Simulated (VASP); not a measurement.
# Be24H in VASP: further runs

Runs on Be24H. Level: PBE. Tasks: single point.

Everything below comes from runs of VASP 6.6.1. Logs are shortened: lines on timing, memory, paths and dates and some standing lists are left out, and cuts for length are marked.

### Step 1. The cell of the first run

The cell holds a slab with vacuum, 25 atoms: a = 4.525 Å, b = 7.134 Å, c = 19.869 Å, α = 90.00°, β = 90.00°, γ = 90.00°.

### Step 2. Single point, PBE

INCAR

```
  ALGO = Normal
  DIPOL = 0.5 0.5 0.321
  EDIFF = 1E-6
  ENCUT = 520
  GGA = PE
  IDIPOL = 3
  ISIF = 2
  ISMEAR = 0
  LASPH = T
  LCHARG = F
  LDIPOL = T
  LREAL = Auto
  LWAVE = F
  NBANDS = 42
  NELM = 80
  PREC = Accurate
  SIGMA = 0.1
```

KPOINTS

```
k-points
0
Gamma
  6 4 1
```

POSCAR

```
Be24H
1.0
    4.5254381414      0.0000000000      0.0000000000
    0.0000000000      7.1336190818      0.0000000000
    0.0000000000      0.0000000000     19.8685529777
Be H
24 1
Direct
    0.0000000000      0.3750000000      0.2013231665
    0.0000000000      0.8750000000      0.2013231665
    0.5000000000      0.3750000000      0.2013231665
    0.5000000000      0.8750000000      0.2013231665
    0.2500000000      0.1250000000      0.2341987732
    0.2500000000      0.6250000000      0.2341987732
    0.7500000000      0.1250000000      0.2341987732
    0.7500000000      0.6250000000      0.2341987732
    0.2500000000      0.3750000000      0.2999499865
    0.2500000000      0.8750000000      0.2999499865
    0.7500000000      0.3750000000      0.2999499865
    0.7500000000      0.8750000000      0.2999499865
    0.0000000000      0.1250000000      0.3268353583
    0.0000000000      0.6250000000      0.3268353583
    0.5000000000      0.1250000000      0.3268353583
    0.5000000000      0.6250000000      0.3268353583
    0.0000000000      0.3750000000      0.3993099146
    0.0000000000      0.8750000000      0.3993099146
    0.5000000000      0.3750000000      0.3993099146
    0.5000000000      0.8750000000      0.3993099146
    0.2500000000      0.1250000000      0.4211958962
    0.2500000000      0.6250000000      0.4211958962
    0.7500000000      0.1250000000      0.4211958962
    0.7500000000      0.6250000000      0.4211958962
    0.3333333333      0.1250000000      0.4883056259
```

Potentials or basis: VASP PAW PBE potentials, release 64 (Be, H).

The run is started by

```bash
$ cat potpaw_PBE.64/Be/POTCAR potpaw_PBE.64/H/POTCAR > POTCAR
$ mpirun -np 1 vasp_std > vasp.out
```

OUTCAR:

```text
EDIFF = 1E-6
   ENCUT = 520
   GGA = PE
   ISIF = 2
   ISMEAR = 0
   LASPH = T
   LREAL = Auto
   NELM = 80
   PREC = Accurate

 ion  position               nearest neighbor table
   1  0.000  0.375  0.201-   5 2.21   6 2.21   7 2.21   8 2.21   3 2.26   3 2.26  11 2.26   9 2.26

   2  0.000  0.875  0.201-   5 2.21   6 2.21   7 2.21   8 2.21   4 2.26   4 2.26  12 2.26  10 2.26

   3  0.500  0.375  0.201-   5 2.21   6 2.21   7 2.21   8 2.21   1 2.26   1 2.26  11 2.26   9 2.26

   4  0.500  0.875  0.201-   5 2.21   6 2.21   7 2.21   8 2.21   2 2.26   2 2.26  12 2.26  10 2.26

   5  0.250  0.125  0.234-  13 2.16  15 2.16   9 2.21  10 2.21   1 2.21   2 2.21   3 2.21   4 2.21
                             7 2.26   7 2.26
   6  0.250  0.625  0.234-  14 2.16  16 2.16   9 2.21  10 2.21   1 2.21   2 2.21   3 2.21   4 2.21
                             8 2.26   8 2.26
   7  0.750  0.125  0.234-  13 2.16  15 2.16  11 2.21  12 2.21   1 2.21   2 2.21   3 2.21   4 2.21
                             5 2.26   5 2.26
   8  0.750  0.625  0.234-  14 2.16  16 2.16  11 2.21  12 2.21   1 2.21   2 2.21   3 2.21   4 2.21
                             6 2.26   6 2.26
   9  0.250  0.375  0.300-  13 2.18  14 2.18  15 2.18  16 2.18   5 2.21   6 2.21  11 2.26  11 2.26
                             1 2.26   3 2.26  19 2.28  17 2.28
  10  0.250  0.875  0.300-  13 2.18  14 2.18  15 2.18  16 2.18   5 2.21   6 2.21  12 2.26  12 2.26
                             2 2.26   4 2.26  20 2.28  18 2.28
  11  0.750  0.375  0.300-  13 2.18  14 2.18  15 2.18  16 2.18   7 2.21   8 2.21   9 2.26   9 2.26
                             1 2.26   3 2.26  19 2.28  17 2.28
[... 8 lines left out ...]
  16  0.500  0.625  0.327-   6 2.16   8 2.16   9 2.18  10 2.18  11 2.18  12 2.18  22 2.19  24 2.19
                            14 2.26  14 2.26  20 2.29  19 2.29
  17  0.000  0.375  0.399-  21 2.16  22 2.16  23 2.16  24 2.16  19 2.26  19 2.26   9 2.28  11 2.28
                            13 2.29  14 2.29
  18  0.000  0.875  0.399-  21 2.16  22 2.16  23 2.16  24 2.16  20 2.26  20 2.26  10 2.28  12 2.28
                            13 2.29  14 2.29
  19  0.500  0.375  0.399-  21 2.16  22 2.16  23 2.16  24 2.16  17 2.26  17 2.26   9 2.28  11 2.28
                            15 2.29  16 2.29
  20  0.500  0.875  0.399-  21 2.16  22 2.16  23 2.16  24 2.16  18 2.26  18 2.26  10 2.28  12 2.28
                            15 2.29  16 2.29
  21  0.250  0.125  0.421-  25 1.39  18 2.16  19 2.16  20 2.16  17 2.16  15 2.19  13 2.19  23 2.26
                            23 2.26
  22  0.250  0.625  0.421-  17 2.16  18 2.16  19 2.16  20 2.16  14 2.19  16 2.19  24 2.26  24 2.26

  23  0.750  0.125  0.421-  17 2.16  18 2.16  19 2.16  20 2.16  13 2.19  15 2.19  21 2.26  21 2.26

  24  0.750  0.625  0.421-  17 2.16  18 2.16  19 2.16  20 2.16  14 2.19  16 2.19  22 2.26  22 2.26

  25  0.333  0.125  0.488-  21 1.39

  LATTYP: Found a simple orthorhombic cell.
 ALAT       =     4.5254381414
 B/A-ratio  =     1.5763377730
 C/A-ratio  =     4.3904153271

  Lattice vectors:

 A1 = (   4.5254381414,   0.0000000000,   0.0000000000)
 A2 = (   0.0000000000,   7.1336190818,   0.0000000000)
 A3 = (   0.0000000000,   0.0000000000,  19.8685529777)

Analysis of symmetry for initial positions (statically):
=====================================================================
 Subroutine PRICEL returns:
 Original cell was already a primitive cell.

 Routine SETGRP: Setting up the symmetry group for a
 simple orthorhombic supercell.

 Subroutine GETGRP returns: Found  2 space group operations
 (whereof  1 operations were pure point group operations)
 out of a pool of  8 trial point group operations.

The static configuration has the point symmetry C_1 .
 The point group associated with its full space group is C_1h.

Analysis of symmetry for dynamics (positions and initial velocities):
=====================================================================
 Subroutine PRICEL returns:
 Original cell was already a primitive cell.

 Routine SETGRP: Setting up the symmetry group for a
 simple orthorhombic supercell.

 Subroutine GETGRP returns: Found  2 space group operations
 (whereof  1 operations were pure point group operations)
 out of a pool of  8 trial point group operations.

The dynamic configuration has the point symmetry C_1 .
 The point group associated with its full space group is C_1h.

 Subroutine INISYM returns: Found  2 space group operations
 (whereof  1 operations are pure point group operations),
 and found     1 'primitive' translations

----------------------------------------------------------------------------------------

                                     Primitive cell

  volume of cell :     641.4116

  direct lattice vectors                    reciprocal lattice vectors
     4.525438141  0.000000000  0.000000000     0.220973079  0.000000000  0.000000000
     0.000000000  7.133619082  0.000000000     0.000000000  0.140181300  0.000000000
[... 82 lines left out ...]
   LSORBIT =      F    spin-orbit coupling
   LASPH  =      T    aspherical Exc in radial PAW
   ENCUT  =  520.0 eV  38.22 Ry    6.18 a.u.   8.41 13.26 36.94*2*pi/ulx,y,z
   NELM   =     80;   NELMIN=  2; NELMDL= -5     # of ELM steps
   EDIFF  = 0.1E-05   stopping-criterion for ELM
   LREAL  =      T    real-space projection
   EDIFFG = 0.1E-04   stopping-criterion for IOM
   NSW    =      0    number of steps for IOM
   IBRION =     -1    ionic relax: 0-MD 1-quasi-New 2-CG
   NFREE  =      0    steps in history (QN), initial steepest desc. (CG)
   ISIF   =      2    stress and relaxation
   ISYM   =      2    0-nonsym 1-usesym 2-fastsym
   POTIM  = 0.5000    time-step for ionic-motion
   TEBEG  =    0.0;   TEEND  =   0.0 temperature during run
   PSTRESS=    0.0 pullay stress
   NELECT =      49.0000    total number of electrons
   NUPDOWN=      -1.0000    fix difference up-down
   EMIN   =  10.00;   EMAX   =-10.00  energy-range for DOS
   EFERMI =   0.00;   METHOD = LEGACY
   ISMEAR =     0;   SIGMA  =   0.10  broadening in eV -4-tet -1-fermi 0-gaus
   EFERMI_NEDOS =   21; number of points for ismear=-14 and -15
   IALGO  =     38    algorithm
   IMIX   =      4    mixing-type and parameters
     AMIX     =   0.40;   BMIX     =  1.00
     AMIX_MAG =   1.60;   BMIX_MAG =  1.00
  volume/ion in A,a.u.               =      25.66       173.14
  Fermi-wavevector in a.u.,A,eV,Ry     =   0.694642  1.312684  6.565192  0.482528
  Thomas-Fermi vector in A             =   1.777193
   LORBIT       =      0    0 simple, 1 ext, 2 COOP (PROOUT), +10 PAW based schemes
   GGA     = PE    functional components
   LHFCALC =     F    Hartree Fock is set to
   AEXX    =    0.0000 exact exchange contribution
   IVDW    =     0    specifies the selected vdW correction
   LEPSILON=     F    determine dielectric tensor
   LRPA    =     F    only Hartree local field effects (RPA)
 non-spin polarized calculation
 Gauss-broadening in eV      SIGMA  =   0.10
  energy-cutoff  :      520.00
  volume of cell :      641.41
 maximum number of plane-waves:     17327
 NGX is ok and might be reduce to    36

 dipolmoment           0.000000      0.000000     -0.066547 electrons x Angstroem

 number of electron      49.0000001 magnetization

 dipolmoment           0.000000      0.000000      0.138245 electrons x Angstroem

 Free energy of the ion-electron system (eV)
  ---------------------------------------------------
  ext. energy  EPLUGINS =         0.00000000
  ---------------------------------------------------
  free energy    TOTEN  =       -86.08120533 eV

  energy without entropy =      -86.06542940  energy(sigma->0) =      -86.07331736

 E-fermi :  -1.3228     XC(G=0):  -4.1500

 val. band max:       -1.3604401871   @ k =   0.0000   0.0000   0.0000
 cond. band min:      -1.2961971708   @ k =   0.1667   0.0000   0.0000
 fundamental gap:      0.0642430163
 Fermi energy:        -1.3228379259

 k-point     1 :       0.0000    0.0000    0.0000
  band No.  band energies     occupation
      1     -11.5464      2.00000
      2      -9.4941      2.00000
      3      -9.4176      2.00000
      4      -9.3805      2.00000
      5      -7.3800      2.00000
      6      -7.3255      2.00000
[... 457 lines left out ...]
     35       3.2083      0.00000
     36       3.2224      0.00000
 [bands above 36 left out]

------------------------ aborting loop because EDIFF is reached ----------------------------------------

 vacuum level on the upper side and lower side of the slab       (xc-potential included)         0.371        -0.383

  FORCE on cell =-STRESS in cart. coord.  units (eV):
  Direction    XX          YY          ZZ          XY          YZ          ZX
  --------------------------------------------------------------------------------------
  -------------------------------------------------------------------------------------
  Total       -0.9250891     -3.9152680     -1.1656441      0.0000000      0.0000000      0.5474620
  in kB       -2.3107735     -9.7799196     -2.9116540      0.0000000      0.0000000      1.3675014
  external PRESSURE =      -5.0007824 kB  Pullay stress =       0.0000000 kB

 VOLUME and BASIS-vectors are now :
 -----------------------------------------------------------------------------
  energy-cutoff  :      520.00
  volume of cell :      641.41
      direct lattice vectors                 reciprocal lattice vectors
     4.525438141  0.000000000  0.000000000     0.220973079  0.000000000  0.000000000
     0.000000000  7.133619082  0.000000000     0.000000000  0.140181300  0.000000000
     0.000000000  0.000000000 19.868552978     0.000000000  0.000000000  0.050330792

 POSITION                                       TOTAL-FORCE (eV/Angst)
 -----------------------------------------------------------------------------------
      0.00000      2.67511      4.00000        -0.004076     -0.013901      0.572235
      0.00000      6.24192      4.00000        -0.004076      0.013901      0.572235
      2.26272      2.67511      4.00000         0.000290      0.092634      0.589366
      2.26272      6.24192      4.00000         0.000290     -0.092634      0.589366
      1.13136      0.89170      4.65319        -0.047571      0.000000     -0.639577
      1.13136      4.45851      4.65319         0.003620      0.000000     -0.773165
[... 17 lines left out ...]
      3.39408      4.45851      8.36855         0.007383      0.000000      0.097358
      1.50848      0.89170      9.70193         0.367403      0.000000      0.006094
 -----------------------------------------------------------------------------------
    total drift:                                0.000028     -0.000000      0.002267

  FREE ENERGIE OF THE ION-ELECTRON SYSTEM (eV)
  ---------------------------------------------------
  free  energy   TOTEN  =       -86.0812053265 eV

  energy  without entropy=      -86.0654294000  energy(sigma->0) =      -86.07331736

 vacuum level on the upper side and lower side of the slab         3.743         2.969
```

Wall time 20 min (1 thread of Intel Xeon Platinum 8259CL at 2.50GHz (Skylake/Cascade Lake), shared host); peak memory 0.68 GiB.

What came out:

```yaml
Free_energy: -86.0812 eV
Largest_force: 0.793 eV/Å
Band_gap_on_the_k_mesh: zero (an odd number of electrons rules out a gap without spin polarisation)
```

Forces on the atoms (eV/Å):
```
Be  -0.004 -0.014  0.572
Be  -0.004  0.014  0.572
Be   0.000  0.093  0.589
Be   0.000 -0.093  0.589
Be  -0.048  0.000 -0.640
Be   0.004  0.000 -0.773
Be   0.030  0.000 -0.599
Be  -0.020  0.000 -0.792
Be  -0.033  0.114  0.107
Be  -0.033 -0.114  0.107
Be   0.050  0.089  0.032
Be   0.050 -0.089  0.032
Be   0.100  0.000  0.271
Be  -0.034  0.000  0.030
Be  -0.031  0.000  0.306
Be   0.010  0.000 -0.064
Be  -0.155  0.240 -0.165
Be  -0.155 -0.240 -0.165
Be   0.081  0.300 -0.142
Be   0.081 -0.300 -0.142
Be   0.031  0.000  0.008
Be   0.015  0.000 -0.064
Be  -0.310  0.000  0.225
Be   0.007  0.000  0.097
H    0.367  0.000  0.006
```

### Step 3. Single point, PBE

INCAR

```
PREC = Accurate
ENCUT = 520
EDIFF = 1E-7
ISMEAR = 0
SIGMA = 0.1
LREAL = Auto
LASPH = True
NELM = 100
ALGO = Normal
ISIF = 2
LWAVE = False
LCHARG = False
LDIPOL = True
IDIPOL = 3
DIPOL = 0.5 0.5 0.319
GGA = PE
NBANDS = 42
```

KPOINTS

```
regular mesh
0
Gamma
  6 4 1
```

POSCAR, as its differences from that of step 2:

```diff
@@ -32,2 +32,2 @@
     0.7500000000      0.6250000000      0.4211958962
-    0.3333333333      0.1250000000      0.4883056259
+    0.2500000000      0.3125000000      0.4505053229
```

Potentials or basis: VASP PAW PBE potentials, release 64 (Be, H).

The run is started by

```bash
$ cat potpaw_PBE.64/Be/POTCAR potpaw_PBE.64/H/POTCAR > POTCAR
$ mpirun -np 1 vasp_std > vasp.out
```

Run time: 20 min. Hardware: 1 thread of Intel Xeon Platinum 8259CL at 2.50GHz (Skylake/Cascade Lake), shared host; peak memory 0.68 GiB.

It converged, with:

```
Free energy            : -86.5017 eV
Largest force          : 0.761 eV/Å
Band gap on the k mesh : zero (an odd number of electrons rules out a gap without spin polarisation)
```

Forces in eV/Å, atoms in the order of the input:
```
Be   0.027  0.001  0.530
Be  -0.050 -0.037  0.524
Be  -0.027  0.001  0.530
Be   0.050 -0.037  0.524
Be   0.000  0.083 -0.756
Be   0.000 -0.095 -0.605
Be   0.000  0.100 -0.681
Be   0.000 -0.009 -0.735
Be   0.000 -0.058  0.219
Be   0.000 -0.086  0.131
Be   0.000 -0.059  0.040
Be   0.000  0.039  0.258
Be   0.037  0.000 -0.003
Be  -0.020  0.030  0.011
Be  -0.037  0.000 -0.003
Be   0.020  0.030  0.011
Be  -0.267 -0.092  0.258
Be  -0.073  0.046  0.078
Be   0.267 -0.092  0.258
Be   0.073  0.046  0.078
Be   0.000 -0.544 -0.291
Be   0.000  0.593 -0.142
Be   0.000 -0.229 -0.236
Be   0.000 -0.029 -0.019
H    0.000  0.399  0.027
```

Levels at points of the mesh, in eV from the Fermi level:
```tsv
k point	band 23	band 24	band 25	band 26	band 27	band 28
(0.00, 0.00, 0.00)	-0.62	-0.23	-0.16	0.19	0.83	1.61
(0.50, 0.00, 0.00)	0.34	0.72	0.98	1.28	1.35	1.38
(0.00, 0.50, 0.00)	-0.97	-0.93	-0.24	0.01	1.13	1.30
(0.50, 0.50, 0.00)	-0.52	-0.49	0.24	0.34	0.42	0.44
```

### Step 4. Single point, PBE

INCAR

```
SYSTEM = Be24H
ALGO = Normal ; DIPOL = 0.5 0.5 0.320
EDIFF = 1E-6 ; ENCUT = 520
GGA = PE ; IDIPOL = 3
ISIF = 2 ; ISMEAR = 0
LASPH = .True. ; LCHARG = .True.
LDIPOL = .True. ; LELF = .True.
LREAL = Auto ; LVACPOTAV = .True.
LVHAR = .True. ; LWAVE = .False.
NBANDS = 42 ; NELM = 100
PREC = Accurate ; SIGMA = 0.1
```

KPOINTS

```
k-points
0
Gamma
  6 4 1
  0 0 0
```

POSCAR, as its differences from that of step 3:

```diff
@@ -32,2 +32,2 @@
     0.7500000000      0.6250000000      0.4211958962
-    0.2500000000      0.3125000000      0.4505053229
+    0.3333333333      0.3750000000      0.4580838506
```

The run is started by

```bash
$ cat potpaw_PBE.64/Be/POTCAR potpaw_PBE.64/H/POTCAR > POTCAR
$ mpirun -np 1 vasp_std > vasp.out
```

It took 22 min on 1 thread of Intel Xeon Platinum 8259CL at 2.50GHz (Skylake/Cascade Lake), shared host; peak memory 0.69 GiB.

It converged, with:

- Free energy: -86.1641 eV
- Largest force: 1.215 eV/Å
- Band gap on the k mesh: zero (an odd number of electrons rules out a gap without spin polarisation)

Forces in eV/Å, atoms in the order of the input:
```
Be   0.059  0.000  0.499
Be  -0.058  0.000  0.544
Be  -0.039  0.000  0.542
Be   0.069  0.000  0.499
Be  -0.005  0.095 -0.666
Be  -0.005 -0.095 -0.666
Be   0.011  0.045 -0.686
Be   0.011 -0.045 -0.686
Be  -0.067  0.000  0.280
Be  -0.029  0.000  0.210
Be   0.000  0.000  0.017
Be   0.051  0.000  0.296
Be   0.067  0.019  0.007
Be   0.067 -0.019  0.007
Be   0.026  0.012  0.071
Be   0.026 -0.012  0.071
Be  -0.182  0.000  0.213
Be  -0.077  0.000  0.132
Be   0.838  0.000 -0.491
Be   0.019  0.000  0.102
Be   0.097 -0.172  0.003
Be   0.097  0.172  0.003
Be   0.119 -0.093 -0.152
Be   0.119  0.093 -0.152
H   -1.215  0.000  0.004
```

Levels at points of the mesh, in eV from the Fermi level:
```tsv
k point	band 21	band 22	band 23	band 24	band 25	band 26	band 27	band 28
(0.00, 0.00, 0.00)	-2.38	-1.09	-0.59	-0.25	-0.15	0.16	0.78	1.59
(0.50, 0.00, 0.00)	-1.29	-1.16	0.58	0.74	0.85	1.24	1.37	1.39
(0.00, 0.50, 0.00)	-1.51	-1.11	-0.97	-0.93	-0.09	-0.02	1.27	1.30
(0.50, 0.50, 0.00)	-1.25	-0.65	-0.52	-0.48	0.32	0.34	0.44	0.45
```

### Step 5. Single point, PBE

INCAR

```
SYSTEM = Be24H
PREC = Accurate
ENCUT = 520
EDIFF = 1E-6
ISMEAR = 0
SIGMA = 0.1
LREAL = Auto
LASPH = .TRUE.
NELM = 100
ALGO = Normal
ISIF = 2
LWAVE = .FALSE.
LCHARG = .FALSE.
LDIPOL = .TRUE.
IDIPOL = 3
DIPOL = 0.5 0.5 0.320
GGA = PE
NBANDS = 42
```

KPOINTS

```
regular mesh
0
G
  6 4 1
  0 0 0
```

POSCAR, as its differences from that of step 4:

```diff
@@ -32,2 +32,2 @@
     0.7500000000      0.6250000000      0.4211958962
-    0.3333333333      0.3750000000      0.4580838506
+    0.5000000000      0.2500000000      0.4605427083
```

The run is started by

```bash
$ cat potpaw_PBE.64/Be/POTCAR potpaw_PBE.64/H/POTCAR > POTCAR
$ mpirun -np 1 vasp_std > vasp.out
```

Wall time 17 min (1 thread of Intel Xeon Platinum 8259CL at 2.50GHz (Skylake/Cascade Lake), shared host); peak memory 0.68 GiB.

Results (log left out):

```
Free energy            : -86.4678 eV
Largest force          : 0.711 eV/Å
Band gap on the k mesh : zero (an odd number of electrons rules out a gap without spin polarisation)
```

Forces in eV/Å, atoms in the order of the input:
```
Be   0.000 -0.035  0.517
Be   0.000  0.044  0.513
Be   0.000  0.031  0.585
Be   0.000 -0.144  0.521
Be  -0.018  0.067 -0.700
Be  -0.016  0.001 -0.711
Be   0.018  0.067 -0.700
Be   0.016  0.001 -0.711
Be  -0.065 -0.034  0.317
Be  -0.070 -0.039  0.123
Be   0.065 -0.034  0.317
Be   0.070 -0.039  0.123
Be   0.000  0.087  0.063
Be   0.000  0.042 -0.067
Be   0.000 -0.124 -0.248
Be   0.000  0.194 -0.075
Be   0.000  0.402 -0.235
Be   0.000 -0.092  0.102
Be   0.000  0.089  0.168
Be   0.000 -0.103 -0.142
Be   0.375  0.111  0.161
Be  -0.149  0.050 -0.046
Be  -0.375  0.111  0.161
Be   0.149  0.050 -0.046
H    0.000 -0.703  0.007
```

Levels at points of the mesh, in eV from the Fermi level:
```tsv
k point	band 20	band 21	band 22	band 23	band 24	band 25	band 26	band 27	band 28	band 29
(0.00, 0.00, 0.00)	-2.39	-2.37	-1.21	-0.69	-0.19	-0.17	0.17	0.84	1.68	1.91
(0.50, 0.00, 0.00)	-1.59	-1.36	-1.15	0.28	0.74	0.89	1.31	1.36	1.40	1.42
(0.00, 0.50, 0.00)	-2.24	-1.26	-1.11	-1.05	-0.91	-0.35	0.02	0.91	1.33	2.51
(0.50, 0.50, 0.00)	-1.90	-1.38	-0.60	-0.54	-0.50	0.21	0.41	0.44	0.46	2.24
```

### Step 6. The runs side by side

| cell | gap on the mesh (eV) | largest force (eV/Å) |
| --- | --- | --- |
| as given, atomic positions A | none | 0.79 |
| as given, atomic positions B | none | 0.76 |
| as given, atomic positions C | none | 1.22 |
| as given, atomic positions D | none | 0.71 |

Alike in all rows: task single point; level PBE; potentials or basis VASP PAW PBE potentials, release 64 (Be, H); no spin polarisation; k mesh 6 × 4 × 1; cutoff (eV) 520; smearing gaussian 0.1 eV.

Total energies depend on the potentials used, so only differences within one code and one set of settings carry meaning.

The gap in the log of VASP goes by the Fermi energy; the results here count the filled bands.